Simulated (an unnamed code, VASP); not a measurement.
## One calculation of Zn, two programs

```
Zn
1.0
     2.54893    0.00000    0.00000
    -1.27447    2.20744    0.00000
     0.00000    0.00000    4.86216
Zn
2
Direct
  0.33333 0.66667 0.25000
  0.66667 0.33333 0.75000
```

Alike in both runs: task relaxation of cell and atoms; functional LDA; k mesh 18 × 18 × 8; occupations fermi-dirac, width 0.15 eV; no spin polarisation.

|  | VASP | unnamed code |
| --- | --- | --- |
| version | VASP 6.6.1 | unnamed code |
| potentials or method | VASP PAW LDA potentials, release 64 (Zn) | scalar-relativistic, plane waves, PAW |
| plane-wave cutoff (eV) | 600 | 420 |
| valence electrons in the cell | 24 | 24 |

The unnamed code gave:

```
gap on the k mesh at the Fermi level, each at its own relaxed structure (eV)  : none
relaxed volume (Å³/atom)                                                      : 13.62
relaxed length of the cell vector where the two differ most in proportion (Å) : 2.560
```

Question: Estimate VASP's values.

Answer: gap on the k mesh at the Fermi level, each at its own relaxed structure (eV): none; relaxed volume (Å³/atom): 13.69; relaxed length of the cell vector where the two differ most in proportion (Å): 2.568.

The unnamed code warns that its potentials were made for another functional, while VASP's fit it. LDA's correlation is that of Perdew and Zunger in VASP and of Perdew and Wang (1992) in the unnamed code. A gap of «none» marks a metal or a gap that the smearing closes.

How long it took:

- unnamed code: 5.5 s of wall time on 4 threads of an Intel Xeon Platinum 8488C (Sapphire Rapids), started by `dft run input.yaml --threads 4 --pin off --max-ram 10240MiB --backend cpu --events-out ev --progress --plain --runs-dir out`.

Each time is that of a single run on a shared host, so it is rough. The unnamed code's time covers its whole relaxation, of 6 steps. The unnamed code was a development build.
